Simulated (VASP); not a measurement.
# GaN (P6_3/mmc) in VASP: single point with HSE06

Aim: the single point of GaN with HSE06.

Program: VASP 6.6.1. These are calculated values, not measurements. Logs are shortened: lines on timing, memory, paths and dates and some standing lists are left out, and cuts for length are marked.

### 1 The cell of the first run

It takes space group P6_3/mmc (No. 194, hexagonal). Conventional cell: a = 2.967 Å, b = 2.967 Å, c = 4.863 Å, α = 90.00°, β = 90.00°, γ = 120.00°. Within 2.8 Å of Ga (site symmetry -3m) lie 6 N at 2.10 Å and 2 Ga at 2.43 Å. N (site symmetry -6m2) has 6 Ga at 2.10 Å within 2.8 Å.

### 2 Single point, HSE06 (uniaxial z strain -3.4%)

File POSCAR:

```
GaN
1.0
    2.9672035378      0.0000000000      0.0000000000
   -1.4836017689      2.5696736419      0.0000000000
    0.0000000000      0.0000000000      4.8628126368
Ga N
2 2
Direct
    0.0000000000      0.0000000000      0.0000000000
    0.0000000000      0.0000000000      0.5000000000
    0.3333333333      0.6666666667      0.2500000000
    0.6666666667      0.3333333333      0.7500000000
```

File INCAR.step1:

```
  PREC = Accurate
  ENCUT = 520
  EDIFF = 1E-5
  ISMEAR = 0
  SIGMA = 0.01
  LREAL = F
  LASPH = T
  NELM = 80
  ALGO = Normal
  ISIF = 2
  LWAVE = T
  NBANDS = 26
  GGA = PE
  KPAR = 2
```

File INCAR.step2:

```
  PREC = Accurate
  ENCUT = 520
  EDIFF = 1E-7
  ISMEAR = 0
  SIGMA = 0.01
  LREAL = F
  LASPH = T
  NELM = 80
  ALGO = Normal
  ISIF = 2
  LWAVE = F
  LCHARG = T
  GGA = PE
  LHFCALC = T
  HFSCREEN = 0.2079
  PRECFOCK = Normal
  LVHAR = T
  NBANDS = 26
  ISTART = 1
  KPAR = 2
```

File KPOINTS:

```
Automatic mesh
0
Gamma
  6 6 4
```

Potentials or basis: VASP PAW PBE potentials, release 64 (Ga_d, N).

Launch:

```sh
$ cat potpaw_PBE.64/Ga_d/POTCAR potpaw_PBE.64/N/POTCAR > POTCAR
$ cp INCAR.step1 INCAR
$ mpirun -np 2 vasp_std > vasp.out
$ cp INCAR.step2 INCAR
$ mpirun -np 2 vasp_std > vasp.out
```

OUTCAR:

```text
PREC = Accurate
   ENCUT = 520
   EDIFF = 1E-7
   ISMEAR = 0
   LREAL = F
   LASPH = T
   NELM = 80
   ISIF = 2
   GGA = PE
   LHFCALC = T
   HFSCREEN = 0.2079
   PRECFOCK = Normal
   ISTART = 1

 ion  position               nearest neighbor table
   1  0.000  0.000  0.000-   3 2.10   4 2.10   3 2.10   4 2.10   4 2.10   3 2.10   2 2.43   2 2.43

   2  0.000  0.000  0.500-   3 2.10   4 2.10   3 2.10   4 2.10   4 2.10   3 2.10   1 2.43   1 2.43

   3  0.333  0.667  0.250-   1 2.10   2 2.10   1 2.10   2 2.10   1 2.10   2 2.10
   4  0.667  0.333  0.750-   1 2.10   2 2.10   1 2.10   2 2.10   1 2.10   2 2.10

  LATTYP: Found a hexagonal cell.
 ALAT       =     2.9672035378
 C/A-ratio  =     1.6388537473

  Lattice vectors:

 A1 = (   2.9672035378,   0.0000000000,   0.0000000000)
 A2 = (  -1.4836017689,   2.5696736419,   0.0000000000)
 A3 = (   0.0000000000,   0.0000000000,   4.8628126368)

Analysis of symmetry for initial positions (statically):
=====================================================================
 Subroutine PRICEL returns:
 Original cell was already a primitive cell.

 Routine SETGRP: Setting up the symmetry group for a
 hexagonal supercell.

 Subroutine GETGRP returns: Found 24 space group operations
 (whereof 12 operations were pure point group operations)
 out of a pool of 24 trial point group operations.

The static configuration has the point symmetry D_3d.
 The point group associated with its full space group is D_6h.

Analysis of symmetry for dynamics (positions and initial velocities):
=====================================================================
 Subroutine PRICEL returns:
 Original cell was already a primitive cell.

 Routine SETGRP: Setting up the symmetry group for a
 hexagonal supercell.

 Subroutine GETGRP returns: Found 24 space group operations
 (whereof 12 operations were pure point group operations)
 out of a pool of 24 trial point group operations.

The dynamic configuration has the point symmetry D_3d.
 The point group associated with its full space group is D_6h.

 Subroutine INISYM returns: Found 24 space group operations
 (whereof 12 operations are pure point group operations),
 and found     1 'primitive' translations

----------------------------------------------------------------------------------------

                                     Primitive cell

  volume of cell :      37.0777

  direct lattice vectors                    reciprocal lattice vectors
     2.967203538  0.000000000  0.000000000     0.337017662  0.194577238  0.000000000
    -1.483601769  2.569673642  0.000000000     0.000000000  0.389154476  0.000000000
     0.000000000  0.000000000  4.862812637     0.000000000  0.000000000  0.205642305

  length of vectors
     2.967203538  2.967203538  4.862812637     0.389154476  0.389154476  0.205642305

  position of ions in fractional coordinates (direct lattice)
     0.000000000  0.000000000  0.000000000
     0.000000000  0.000000000  0.500000000
     0.333333333  0.666666667  0.250000000
     0.666666667  0.333333333  0.750000000

  ion indices of the primitive-cell ions
   primitive index   ion index
                 1           1
                 2           2
                 3           3
                 4           4

----------------------------------------------------------------------------------------

 KPOINTS: Automatic mesh

Automatic generation of k-mesh.
 Grid dimensions read from file:
 generate k-points for:    6    6    4

 Generating k-lattice:

  Cartesian coordinates                     Fractional coordinates (reciprocal lattice)
     0.056169610  0.032429540  0.000000000     0.166666667  0.000000000  0.000000000
     0.000000000  0.064859079  0.000000000     0.000000000  0.166666667  0.000000000
     0.000000000  0.000000000  0.051410576     0.000000000  0.000000000  0.250000000

  Length of vectors
     0.064859079  0.064859079  0.051410576

  Shift w.r.t. Gamma in fractional coordinates (k-lattice)
     0.000000000  0.000000000  0.000000000

 Subroutine IBZKPT returns following result:
 ===========================================

 Found     21 irreducible k-points:

 Following reciprocal coordinates:
            Coordinates               Weight
  0.000000  0.000000  0.000000      1.000000
  0.166667  0.000000  0.000000      6.000000
  0.333333  0.000000  0.000000      6.000000
  0.500000  0.000000  0.000000      3.000000
  0.166667  0.166667  0.000000      6.000000
  0.333333  0.166667  0.000000     12.000000
[... 13 lines left out ...]
  0.333333  0.166667  0.500000     12.000000
  0.333333  0.333333  0.500000      2.000000
   k-points           NKPTS =     21   k-points in BZ     NKDIM =    144   number of bands    NBANDS=     26
   number of dos      NEDOS =    301   number of ions     NIONS =      4
   total plane-waves  NPLWV =  20736
   dimension x,y,z NGX =    24 NGY =   24 NGZ =   36
   dimension x,y,z NGXF=    48 NGYF=   48 NGZF=   72
   ions per type =               2   2
   NGX,Y,Z   is equivalent  to a cutoff of  13.45, 13.45, 12.31 a.u.
   NGXF,Y,Z  is equivalent  to a cutoff of  26.89, 26.89, 24.61 a.u.
 SYSTEM =  unknown system
   PREC   = accura    normal or accurate (medium, high low for compatibility)
   ISTART =      1    job   : 0-new  1-cont  2-samecut
   ICHARG =      0    charge: 1-file 2-atom 10-const
   ISPIN  =      1    spin polarized calculation?
   LNONCOLLINEAR =      F non collinear calculations
   LSORBIT =      F    spin-orbit coupling
   LASPH  =      T    aspherical Exc in radial PAW
   ENCUT  =  520.0 eV  38.22 Ry    6.18 a.u.   5.52  5.52  9.04*2*pi/ulx,y,z
   NELM   =     80;   NELMIN=  2; NELMDL=  0     # of ELM steps
   EDIFF  = 0.1E-06   stopping-criterion for ELM
   LREAL  =      F    real-space projection
   EDIFFG = 0.1E-05   stopping-criterion for IOM
   NSW    =      0    number of steps for IOM
   IBRION =     -1    ionic relax: 0-MD 1-quasi-New 2-CG
   NFREE  =      0    steps in history (QN), initial steepest desc. (CG)
   ISIF   =      2    stress and relaxation
   ISYM   =      3    0-nonsym 1-usesym 2-fastsym
   POTIM  = 0.5000    time-step for ionic-motion
   TEBEG  =    0.0;   TEEND  =   0.0 temperature during run
   PSTRESS=    0.0 pullay stress
   NELECT =      36.0000    total number of electrons
   NUPDOWN=      -1.0000    fix difference up-down
   EMIN   =  10.00;   EMAX   =-10.00  energy-range for DOS
   EFERMI =   0.00;   METHOD = LEGACY
   ISMEAR =     0;   SIGMA  =   0.01  broadening in eV -4-tet -1-fermi 0-gaus
   EFERMI_NEDOS =   21; number of points for ismear=-14 and -15
   IALGO  =     38    algorithm
   IMIX   =      1    mixing-type and parameters
     AMIX     =   0.40;   BMIX     =  1.00
     AMIX_MAG =   1.60;   BMIX_MAG =  1.00
  volume/ion in A,a.u.               =       9.27        62.55
  Fermi-wavevector in a.u.,A,eV,Ry     =   1.621081  3.063399 35.754799  2.627904
  Thomas-Fermi vector in A             =   2.714915
   LORBIT       =      0    0 simple, 1 ext, 2 COOP (PROOUT), +10 PAW based schemes
   GGA     = PE    functional components
   LHFCALC =     T    Hartree Fock is set to
   PRECFOCK=normal    Normal, Fast or Accurate (Low or Medium for compatibility)
   ENCUT4O =  -1.0   cutoff for four orbital integrals eV
   NKREDX  =     1    reduce k-point grid by
   NKREDY  =     1    reduce k-point grid by
   NKREDZ  =     1    reduce k-point grid by
   AEXX    =    0.2500 exact exchange contribution
   HFSCREEN=    0.2079 screening length (either q_TF or 0.3 A-1)
   HFSCREENC=   0.2079 screening length for correlation (either q_TF or 0.3 A-1)
   ENCUTFOCK=  -1.0 apply spherical cutoff to Coloumb kernel
   IVDW    =     0    specifies the selected vdW correction
   LEPSILON=     F    determine dielectric tensor
   LRPA    =     F    only Hartree local field effects (RPA)
 non-spin polarized calculation
 Gauss-broadening in eV      SIGMA  =   0.01
  energy-cutoff  :      520.00
  volume of cell :       37.08
 maximum number of plane-waves:      1038
 NGX is ok and might be reduce to    24

 number of electron      36.0000031 magnetization

 Free energy of the ion-electron system (eV)
  ---------------------------------------------------
  ext. energy  EPLUGINS =         0.00000000
  ---------------------------------------------------
  free energy    TOTEN  =       -26.86763536 eV

  energy without entropy =      -26.86763536  energy(sigma->0) =      -26.86763536

 E-fermi :   7.3988     XC(G=0): -10.6935

 val. band max:        7.3361069894   @ k =   0.1667   0.0000   0.0000
 cond. band min:      10.5444396786   @ k =   0.3333   0.3333   0.0000
 fundamental gap:      3.2083326893
 Fermi energy:         7.3988303521

 k-point     1 :       0.0000    0.0000    0.0000
  band No.  band energies     occupation
      1     -11.8619      2.00000
      2      -9.5485      2.00000
      3      -9.2999      2.00000
      4      -9.2999      2.00000
      5      -9.0353      2.00000
      6      -9.0353      2.00000
[... 18 lines left out ...]
     25      23.2287      0.00000
     26      23.2288      0.00000

 k-point     2 :       0.1667    0.0000    0.0000
  band No.  band energies     occupation
      1     -11.3635      2.00000
      2      -9.9052      2.00000
      3      -9.5172      2.00000
      4      -9.2978      2.00000
      5      -9.0692      2.00000
      6      -9.0270      2.00000
[... 18 lines left out ...]
     25      21.0189      0.00000
     26      21.1568      0.00000

 k-point     3 :       0.3333    0.0000    0.0000
  band No.  band energies     occupation
      1     -10.6253      2.00000
      2      -9.8800      2.00000
      3      -9.3860      2.00000
      4      -9.3243      2.00000
      5      -9.1379      2.00000
      6      -9.0786      2.00000
[... 485 lines left out ...]
 k-point    20 :       0.3333    0.1667    0.5000
  band No.  band energies     occupation
      1     -10.1929      2.00000
      2     -10.1929      2.00000
      3      -9.1495      2.00000
      4      -9.1495      2.00000
      5      -9.0720      2.00000
      6      -9.0720      2.00000
[... 18 lines left out ...]
     25      21.2082      0.00000
     26      21.2082      0.00000

 k-point    21 :       0.3333    0.3333    0.5000
  band No.  band energies     occupation
      1     -10.1601      2.00000
      2     -10.1601      2.00000
      3      -9.2097      2.00000
      4      -9.2097      2.00000
      5      -9.0306      2.00000
      6      -9.0306      2.00000
[... 18 lines left out ...]
     25      20.8567      0.00000
     26      20.8567      0.00000

------------------------ aborting loop because EDIFF is reached ----------------------------------------

  FORCE on cell =-STRESS in cart. coord.  units (eV):
  Direction    XX          YY          ZZ          XY          YZ          ZX
  --------------------------------------------------------------------------------------
  -------------------------------------------------------------------------------------
  Total        0.2998609      0.2998609      5.9730723      0.0000000      0.0000000     -0.0000000
  in kB       12.9573894     12.9573894    258.1044583      0.0000000      0.0000000     -0.0000000
  external PRESSURE =      94.6730790 kB  Pullay stress =       0.0000000 kB

 VOLUME and BASIS-vectors are now :
 -----------------------------------------------------------------------------
  energy-cutoff  :      520.00
  volume of cell :       37.08
      direct lattice vectors                 reciprocal lattice vectors
     2.967203538  0.000000000  0.000000000     0.337017662  0.194577238  0.000000000
    -1.483601769  2.569673642  0.000000000     0.000000000  0.389154476  0.000000000
     0.000000000  0.000000000  4.862812637     0.000000000  0.000000000  0.205642305

 POSITION                                       TOTAL-FORCE (eV/Angst)
 -----------------------------------------------------------------------------------
      0.00000      0.00000      0.00000        -0.000000     -0.000000      0.000000
      0.00000      0.00000      2.43141         0.000000     -0.000000      0.000000
     -0.00000      1.71312      1.21570        -0.000000      0.000000     -0.000000
      1.48360      0.85656      3.64711         0.000000      0.000000      0.000000
 -----------------------------------------------------------------------------------
    total drift:                               -0.000013     -0.000000     -0.000036

  FREE ENERGIE OF THE ION-ELECTRON SYSTEM (eV)
  ---------------------------------------------------
  free  energy   TOTEN  =       -26.8676353639 eV

  energy  without entropy=      -26.8676353639  energy(sigma->0) =      -26.86763536
```

Wall time 86 min (2 MPI ranks of Intel Xeon Platinum 8259CL at 2.50GHz (Skylake/Cascade Lake), shared host); peak memory 0.28 GiB.

Results:

| Item | Value |
| --- | --- |
| Free energy | -26.8676 eV |
| Pressure | 9.5 GPa |
| Band gap on the k mesh | 3.21 eV (least direct gap 3.66 eV) |

Stress tensor (GPa, compression positive):
```
 1.30  0.00  0.00
 0.00  1.30  0.00
 0.00  0.00 25.81
```

Caveat: the cell differs from its parent crystal (uniaxial z strain -3.4%); the stress differs along the axes, from 1 to 26 GPa; the PAW data sets were made with another functional, which shifts forces and pressure a little. A k mesh can miss the band edges.
